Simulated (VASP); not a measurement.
Here is a VASP 6.6.1 calculation.

File POSCAR:

```
H26C9N2
1.0
    8.1326830000      0.0000000000      0.0000000000
    0.0000000000      8.1326830000      0.0000000000
    0.0000000000      0.0000000000      8.1326830000
C N H
9 2 26
Direct
    0.3539299392      0.9595357399      0.0238789585
    0.4158160351      0.8348659354      0.1351091639
    0.2237637936      0.3992286432      0.2560286685
    0.3505485213      0.3031963744      0.3309240013
    0.2800182916      0.5918096156      0.7610157681
    0.7357473542      0.7969817587      0.7844889565
    0.0005164347      0.8180080301      0.2612667923
    0.1028565850      0.0810433654      0.6432071679
    0.6348704357      0.3008478260      0.8365136081
    0.4546593049      0.7191476663      0.2121317159
    0.4568111163      0.2307233664      0.3914944183
    0.4198122563      1.0713315643      0.0600785743
    0.3869202820      0.9223278468     -0.1017991234
    0.2228415887      0.9796889907      0.0358184378
    0.2491551681      0.5304153623      0.2768090186
    0.2105332275      0.3682794473      0.1296251188
    0.1082176694      0.3696934948      0.3208289319
    0.1741491707      0.6733817118      0.7602165239
    0.3935355651      0.6694592670      0.7678892685
    0.2878385891      0.5199882991      0.6450146895
    0.2736612259      0.5078643788      0.8626427466
    0.7612125051      0.6706150971      0.7842307391
    0.8486867126      0.8747420747      0.7989368330
    0.6626103587      0.8201721375      0.8931984685
    0.6755212271      0.8251274518      0.6628685761
    0.0943108197      0.9108925062      0.2596437117
   -0.0016476727      0.7374933955      0.3650332861
    0.0158742201      0.7388828508      0.1491758624
   -0.1232926452      0.8758118323      0.2530161326
    0.0130338291      0.1122138905      0.7393623974
    0.0281579892      0.0504384592      0.5308949089
    0.1627015340     -0.0311705252      0.6871287126
    0.1910070760      0.1755878103      0.6180494186
    0.5882068685      0.3488639604      0.9575191852
    0.5599505108      0.1948680405      0.7951988292
    0.7585196669      0.2683247337      0.8432518518
    0.6132539532      0.3919616687      0.7442562313
```

INCAR.step1

```
SYSTEM = H26C9N2
PREC = Accurate
ENCUT = 580
ISMEAR = -1
SIGMA = 0.05
LREAL = Auto
LASPH = .TRUE.
NELM = 120
NBANDS = 60
GGA = PE
ALGO = Normal
EDIFF = 1E-5
LWAVE = .TRUE.
LCHARG = .FALSE.
GGA_COMPAT = .FALSE.
```

INCAR.step2

```
SYSTEM = H26C9N2
PREC = Accurate
ENCUT = 580
EDIFF = 1E-6
ISMEAR = -1
SIGMA = 0.05
LREAL = Auto
LASPH = .TRUE.
NELM = 120
ALGO = Normal
ISIF = 2
LWAVE = .FALSE.
LCHARG = .FALSE.
METAGGA = R2SCAN
LMIXTAU = .TRUE.
NBANDS = 60
ISTART = 1
GGA_COMPAT = .FALSE.
```

Contents of KPOINTS:

```
Automatic mesh
0
G
  1 1 1
  0 0 0
```

Potentials or basis: VASP PAW PBE potentials, release 64 (C, N, H).

The run is started by

```bash
$ cat potpaw_PBE.64/C/POTCAR potpaw_PBE.64/N/POTCAR potpaw_PBE.64/H/POTCAR > POTCAR
$ cp INCAR.step1 INCAR
$ mpirun -np 1 vasp_gam > vasp.out
$ cp INCAR.step2 INCAR
$ mpirun -np 1 vasp_gam > vasp.out
```

**Question.** Estimate the largest force.

**Answer.** 2.755 eV/Å.

**Question.** Estimate the pressure.

**Answer.** -0.3 GPa.

**Question.** Estimate the band gap on the k mesh.

**Answer.** 6.96 eV.

Forces in eV/Å, atoms in the order of the input:
```
C    1.085  0.209  0.282
C   -0.269 -2.082  0.639
C   -0.789  0.338  1.445
C    0.516  0.034 -0.007
C    0.962  0.506 -1.049
C    0.285  1.895 -0.853
C   -1.400 -0.391 -1.805
C   -1.480 -1.102 -0.233
C   -2.651 -0.048  0.748
N   -0.217  1.639 -0.759
N    0.164 -0.291  0.130
H   -0.173  0.201 -0.444
H   -0.144  0.301  0.214
H   -0.187 -0.150  0.034
H    0.042 -0.281 -0.359
H   -0.072  0.016 -0.931
H    0.101  0.089 -0.284
H   -0.161 -0.096 -0.069
H   -0.698 -0.662  0.083
H   -0.161  0.417  0.550
H    0.060 -0.217  0.453
H    0.700 -1.439  0.021
H   -0.656 -0.763 -0.304
H   -0.514  0.210 -0.089
H    0.246  0.086  1.226
H    0.356  0.179  0.451
H    0.378 -0.167  0.749
H   -0.106  0.557  0.670
H    0.677 -0.203 -0.001
H    0.316  0.374 -0.214
H    0.726  0.241  0.777
H    0.140  0.113 -0.323
H    0.295  0.423  0.015
H    0.421 -0.442 -0.868
H    0.383  0.267  0.405
H    1.697 -0.410  0.135
H    0.129  0.649 -0.432
```

Caveat: the k points lie up to 0.77 Å⁻¹ apart; the PAW data sets were made with another functional, which shifts forces and pressure a little.

Run time: the r2SCAN single point behind this (37 atoms in its input) took 5.1 min of wall time on one MPI rank of Intel Xeon 8481C. The host was shared with other jobs.
